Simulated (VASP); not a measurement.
# ZnBi2 (P4_2/mnm) in VASP: single point with PBE

Aim: the single point of ZnBi2 with PBE.

All numbers are computed with VASP 6.6.1; they aren't measurements. Logs are shortened: lines on timing, memory, paths and dates and some standing lists are left out, and cuts for length are marked.

### Step 1. The cell of the first run

It takes space group P4_2/mnm (No. 136, tetragonal). The conventional cell has a = 6.547 Å, b = 6.547 Å, c = 4.344 Å, α = 90.00°, β = 90.00°, γ = 90.00°. Zn (site symmetry mmm) has 6 Bi at 2.82 to 2.84 Å within 3.7 Å. Within 3.7 Å of Bi (site symmetry m2m) lie 3 Zn at 2.82 to 2.84 Å and 1 Bi at 3.59 Å.

### Step 2. Single point, PBE

Input file INCAR:

```
SYSTEM = ZnBi2
PREC = Accurate ; ENCUT = 520
EDIFF = 1E-7 ; ISMEAR = 0
SIGMA = 0.1 ; LREAL = .FALSE.
LASPH = .TRUE. ; NELM = 80
ALGO = Fast ; ISIF = 2
LWAVE = .FALSE. ; LCHARG = .FALSE.
GGA = PE ; NBANDS = 51
```

Input file KPOINTS:

```
regular mesh
0
G
  6 6 10
  0 0 0
```

Input file POSCAR:

```
ZnBi2
1.0
    6.5468052385      0.0000000000      0.0000000000
    0.0000000000      6.5468052385      0.0000000000
    0.0000000000      0.0000000000      4.3437930620
Zn Bi
2 4
Direct
    0.0000000000      0.0000000000      0.0000000000
    0.5000000000      0.5000000000      0.5000000000
    0.3062833882      0.3062833882      0.0000000000
    0.1937166118      0.8062833882      0.5000000000
    0.6937166118      0.6937166118      0.0000000000
    0.8062833882      0.1937166118      0.5000000000
```

Potentials or basis: VASP PAW PBE potentials, release 64 (Zn, Bi_d).

Run with:

```console
$ cat potpaw_PBE.64/Zn/POTCAR potpaw_PBE.64/Bi_d/POTCAR > POTCAR
$ mpirun -np 1 vasp_std > vasp.out
```

OUTCAR:

```text
SYSTEM = ZnBi2
   PREC = Accurate
   ENCUT = 520
   EDIFF = 1E-7
   ISMEAR = 0
   LREAL = .FALSE.
   LASPH = .TRUE.
   NELM = 80
   ISIF = 2
   GGA = PE

 ion  position               nearest neighbor table
   1  0.000  0.000  0.000-   4 2.82   6 2.82   4 2.82   6 2.82   5 2.84   3 2.84
   2  0.500  0.500  0.500-   3 2.82   5 2.82   3 2.82   5 2.82   4 2.84   6 2.84
   3  0.306  0.306  0.000-   2 2.82   2 2.82   1 2.84   5 3.59
   4  0.194  0.806  0.500-   1 2.82   1 2.82   2 2.84   6 3.59
   5  0.694  0.694  0.000-   2 2.82   2 2.82   1 2.84   3 3.59
   6  0.806  0.194  0.500-   1 2.82   1 2.82   2 2.84   4 3.59

  LATTYP: Found a simple tetragonal cell.
 ALAT       =     6.5468052385
 C/A-ratio  =     0.6634981344

  Lattice vectors:

 A1 = (   6.5468052385,   0.0000000000,   0.0000000000)
 A2 = (   0.0000000000,   6.5468052385,   0.0000000000)
 A3 = (   0.0000000000,   0.0000000000,   4.3437930620)

Analysis of symmetry for initial positions (statically):
=====================================================================
 Subroutine PRICEL returns:
 Original cell was already a primitive cell.

 Routine SETGRP: Setting up the symmetry group for a
 simple tetragonal supercell.

 Subroutine GETGRP returns: Found 16 space group operations
 (whereof  8 operations were pure point group operations)
 out of a pool of 16 trial point group operations.

The static configuration has the point symmetry D_2h.
 The point group associated with its full space group is D_4h.

Analysis of symmetry for dynamics (positions and initial velocities):
=====================================================================
 Subroutine PRICEL returns:
 Original cell was already a primitive cell.

 Routine SETGRP: Setting up the symmetry group for a
 simple tetragonal supercell.

 Subroutine GETGRP returns: Found 16 space group operations
 (whereof  8 operations were pure point group operations)
 out of a pool of 16 trial point group operations.

The dynamic configuration has the point symmetry D_2h.
 The point group associated with its full space group is D_4h.

 Subroutine INISYM returns: Found 16 space group operations
 (whereof  8 operations are pure point group operations),
 and found     1 'primitive' translations

----------------------------------------------------------------------------------------

                                     Primitive cell

  volume of cell :     186.1778

  direct lattice vectors                    reciprocal lattice vectors
     6.546805239  0.000000000  0.000000000     0.152746258  0.000000000  0.000000000
     0.000000000  6.546805239  0.000000000     0.000000000  0.152746258  0.000000000
     0.000000000  0.000000000  4.343793062     0.000000000  0.000000000  0.230213545

  length of vectors
     6.546805239  6.546805239  4.343793062     0.152746258  0.152746258  0.230213545

  position of ions in fractional coordinates (direct lattice)
     0.000000000  0.000000000  0.000000000
     0.500000000  0.500000000  0.500000000
     0.306283388  0.306283388  0.000000000
     0.193716612  0.806283388  0.500000000
     0.693716612  0.693716612  0.000000000
     0.806283388  0.193716612  0.500000000

  ion indices of the primitive-cell ions
   primitive index   ion index
                 1           1
                 2           2
                 3           3
                 4           4
                 5           5
                 6           6

----------------------------------------------------------------------------------------

 KPOINTS: regular mesh

Automatic generation of k-mesh.
 Grid dimensions read from file:
 generate k-points for:    6    6   10

 Generating k-lattice:

  Cartesian coordinates                     Fractional coordinates (reciprocal lattice)
     0.025457710  0.000000000  0.000000000     0.166666667  0.000000000  0.000000000
     0.000000000  0.025457710  0.000000000     0.000000000  0.166666667  0.000000000
     0.000000000  0.000000000  0.023021355     0.000000000  0.000000000  0.100000000

  Length of vectors
     0.025457710  0.025457710  0.023021355

  Shift w.r.t. Gamma in fractional coordinates (k-lattice)
     0.000000000  0.000000000  0.000000000

 Subroutine IBZKPT returns following result:
 ===========================================

 Found     60 irreducible k-points:

 Following reciprocal coordinates:
            Coordinates               Weight
  0.000000  0.000000  0.000000      1.000000
  0.166667  0.000000  0.000000      4.000000
  0.333333  0.000000  0.000000      4.000000
  0.500000  0.000000  0.000000      2.000000
  0.166667  0.166667  0.000000      4.000000
  0.333333  0.166667  0.000000      8.000000
[... 16 lines left out ...]
  0.333333  0.000000  0.200000      8.000000
  0.500000  0.000000  0.200000      4.000000
 [... further k-points ...]
   k-points           NKPTS =     60   k-points in BZ     NKDIM =     60   number of bands    NBANDS=     51
   number of dos      NEDOS =    301   number of ions     NIONS =      6
   total plane-waves  NPLWV =  80000
   dimension x,y,z NGX =    50 NGY =   50 NGZ =   32
   dimension x,y,z NGXF=   100 NGYF=  100 NGZF=   64
   ions per type =               2   4
   NGX,Y,Z   is equivalent  to a cutoff of  12.70, 12.70, 12.25 a.u.
   NGXF,Y,Z  is equivalent  to a cutoff of  25.39, 25.39, 24.49 a.u.
 SYSTEM =  ZnBi2
   PREC   = accura    normal or accurate (medium, high low for compatibility)
   ISTART =      0    job   : 0-new  1-cont  2-samecut
   ICHARG =      2    charge: 1-file 2-atom 10-const
   ISPIN  =      1    spin polarized calculation?
   LNONCOLLINEAR =      F non collinear calculations
   LSORBIT =      F    spin-orbit coupling
   LASPH  =      T    aspherical Exc in radial PAW
   ENCUT  =  520.0 eV  38.22 Ry    6.18 a.u.  12.17 12.17  8.08*2*pi/ulx,y,z
   NELM   =     80;   NELMIN=  2; NELMDL= -5     # of ELM steps
   EDIFF  = 0.1E-06   stopping-criterion for ELM
   LREAL  =      F    real-space projection
   EDIFFG = 0.1E-05   stopping-criterion for IOM
   NSW    =      0    number of steps for IOM
   IBRION =     -1    ionic relax: 0-MD 1-quasi-New 2-CG
   NFREE  =      0    steps in history (QN), initial steepest desc. (CG)
   ISIF   =      2    stress and relaxation
   ISYM   =      2    0-nonsym 1-usesym 2-fastsym
   POTIM  = 0.5000    time-step for ionic-motion
   TEBEG  =    0.0;   TEEND  =   0.0 temperature during run
   PSTRESS=    0.0 pullay stress
   NELECT =      84.0000    total number of electrons
   NUPDOWN=      -1.0000    fix difference up-down
   EMIN   =  10.00;   EMAX   =-10.00  energy-range for DOS
   EFERMI =   0.00;   METHOD = LEGACY
   ISMEAR =     0;   SIGMA  =   0.10  broadening in eV -4-tet -1-fermi 0-gaus
   EFERMI_NEDOS =   21; number of points for ismear=-14 and -15
   IALGO  =     68    algorithm
   IMIX   =      4    mixing-type and parameters
     AMIX     =   0.40;   BMIX     =  1.00
     AMIX_MAG =   1.60;   BMIX_MAG =  1.00
  volume/ion in A,a.u.               =      31.03       209.40
  Fermi-wavevector in a.u.,A,eV,Ry     =   1.255621  2.372780 21.450732  1.576584
  Thomas-Fermi vector in A             =   2.389369
   LORBIT       =      0    0 simple, 1 ext, 2 COOP (PROOUT), +10 PAW based schemes
   GGA     = PE    functional components
   LHFCALC =     F    Hartree Fock is set to
   AEXX    =    0.0000 exact exchange contribution
   IVDW    =     0    specifies the selected vdW correction
   LEPSILON=     F    determine dielectric tensor
   LRPA    =     F    only Hartree local field effects (RPA)
 non-spin polarized calculation
 RMM-DIIS sequential band-by-band and
 Gauss-broadening in eV      SIGMA  =   0.10
  energy-cutoff  :      520.00
  volume of cell :      186.18
 maximum number of plane-waves:      5056
 NGX is ok and might be reduce to    50

 number of electron      84.0000015 magnetization

 Free energy of the ion-electron system (eV)
  ---------------------------------------------------
  ext. energy  EPLUGINS =         0.00000000
  ---------------------------------------------------
  free energy    TOTEN  =       -15.88179358 eV

  energy without entropy =      -15.86034079  energy(sigma->0) =      -15.87106718

 E-fermi :   4.9469     XC(G=0):  -9.5152

 val. band max:        4.9300336244   @ k =   0.3333   0.1667   0.4000
 cond. band min:       4.9665508652   @ k =   0.3333   0.1667   0.3000
 fundamental gap:      0.0365172409
 Fermi energy:         4.9468648582

 k-point     1 :       0.0000    0.0000    0.0000
  band No.  band energies     occupation
      1     -17.9399      2.00000
      2     -17.9257      2.00000
      3     -17.9167      2.00000
      4     -17.8991      2.00000
      5     -17.8977      2.00000
      6     -17.8977      2.00000
[... 43 lines left out ...]
     50       8.6563      0.00000
     51       9.8378      0.00000

 k-point     2 :       0.1667    0.0000    0.0000
  band No.  band energies     occupation
      1     -17.9387      2.00000
      2     -17.9262      2.00000
      3     -17.9151      2.00000
      4     -17.8992      2.00000
      5     -17.8987      2.00000
      6     -17.8969      2.00000
[... 43 lines left out ...]
     50       8.8415      0.00000
     51      10.1138      0.00000

 k-point     3 :       0.3333    0.0000    0.0000
  band No.  band energies     occupation
      1     -17.9356      2.00000
      2     -17.9280      2.00000
      3     -17.9110      2.00000
      4     -17.8997      2.00000
      5     -17.8992      2.00000
      6     -17.8973      2.00000
[... 43 lines left out ...]
     50       9.2186      0.00000
     51      10.3527      0.00000
[... 1027 lines left out ...]
 k-point    23 :       0.3333    0.0000    0.2000
  band No.  band energies     occupation
      1     -17.9350      2.00000
      2     -17.9282      2.00000
      3     -17.9132      2.00000
      4     -17.9043      2.00000
      5     -17.8986      2.00000
      6     -17.8966      2.00000
[... 43 lines left out ...]
     50      10.1225      0.00000
     51      10.9141      0.00000

 k-point    24 :       0.5000    0.0000    0.2000
  band No.  band energies     occupation
      1     -17.9307      2.00000
      2     -17.9307      2.00000
      3     -17.9102      2.00000
      4     -17.9102      2.00000
      5     -17.8971      2.00000
      6     -17.8971      2.00000
[... 43 lines left out ...]
     50      10.2820      0.00000
     51      10.3252      0.00000

 [... further k-points ...]
[... 5 lines left out ...]
  --------------------------------------------------------------------------------------
  -------------------------------------------------------------------------------------
  Total       -0.0564345     -0.0564345     -0.0319224     -0.0000000      0.0000000      0.0000000
  in kB       -0.4856545     -0.4856545     -0.2747124     -0.0000000      0.0000000      0.0000000
  external PRESSURE =      -0.4153405 kB  Pullay stress =       0.0000000 kB

 VOLUME and BASIS-vectors are now :
 -----------------------------------------------------------------------------
  energy-cutoff  :      520.00
  volume of cell :      186.18
      direct lattice vectors                 reciprocal lattice vectors
     6.546805239  0.000000000  0.000000000     0.152746258  0.000000000  0.000000000
     0.000000000  6.546805239  0.000000000     0.000000000  0.152746258  0.000000000
     0.000000000  0.000000000  4.343793062     0.000000000  0.000000000  0.230213545

 POSITION                                       TOTAL-FORCE (eV/Angst)
 -----------------------------------------------------------------------------------
      0.00000      0.00000      0.00000         0.000000      0.000000      0.000000
      3.27340      3.27340      2.17190         0.000000      0.000000      0.000000
      2.00518      2.00518      0.00000        -0.002599     -0.002599     -0.000000
      1.26822      5.27858      2.17190         0.002599     -0.002599     -0.000000
      4.54163      4.54163      0.00000         0.002599      0.002599      0.000000
      5.27858      1.26822      2.17190        -0.002599      0.002599      0.000000
 -----------------------------------------------------------------------------------
    total drift:                                0.000000     -0.000000      0.000000

  FREE ENERGIE OF THE ION-ELECTRON SYSTEM (eV)
  ---------------------------------------------------
  free  energy   TOTEN  =       -15.8817935752 eV

  energy  without entropy=      -15.8603407941  energy(sigma->0) =      -15.87106718
```

It took 8.2 min on 1 thread of Intel Xeon Platinum 8488C (Sapphire Rapids), shared host; peak memory 0.56 GiB.

Results:

```
Free energy            : -15.8818 eV
Pressure               : 0.0 GPa
Largest force          : 0.004 eV/Å
Band gap on the k mesh : zero (bands 42 and 43 overlap by 1.90 eV)
```

Forces on the atoms (eV/Å):
```
Zn   0.000  0.000  0.000
Zn   0.000  0.000  0.000
Bi  -0.003 -0.003  0.000
Bi   0.003 -0.003  0.000
Bi   0.003  0.003  0.000
Bi  -0.003  0.003  0.000
```

Levels at points of the mesh, in eV from the Fermi level:
| k point | band 40 | band 41 | band 42 | band 43 | band 44 | band 45 |
| --- | --- | --- | --- | --- | --- | --- |
| (0.00, 0.00, 0.00) | -0.76 | 0.55 | 0.79 | 1.01 | 1.01 | 2.04 |
| (0.50, 0.00, 0.00) | -1.20 | -0.67 | -0.67 | 1.39 | 1.39 | 1.79 |
| (0.50, 0.50, 0.00) | -0.95 | -0.20 | -0.20 | 0.17 | 0.17 | 0.74 |
| (0.00, 0.00, 0.50) | -1.75 | -1.09 | -1.09 | -0.56 | -0.56 | -0.27 |
| (0.50, 0.00, 0.50) | -2.47 | -1.26 | -1.26 | 0.37 | 0.37 | 1.97 |
| (0.50, 0.50, 0.50) | -0.51 | -0.36 | -0.36 | 0.66 | 0.66 | 0.79 |

Caveat: spin-orbit coupling is left out, which moves the levels of the heavy elements.

The gap in the log of VASP goes by the Fermi energy; the results here count the filled bands.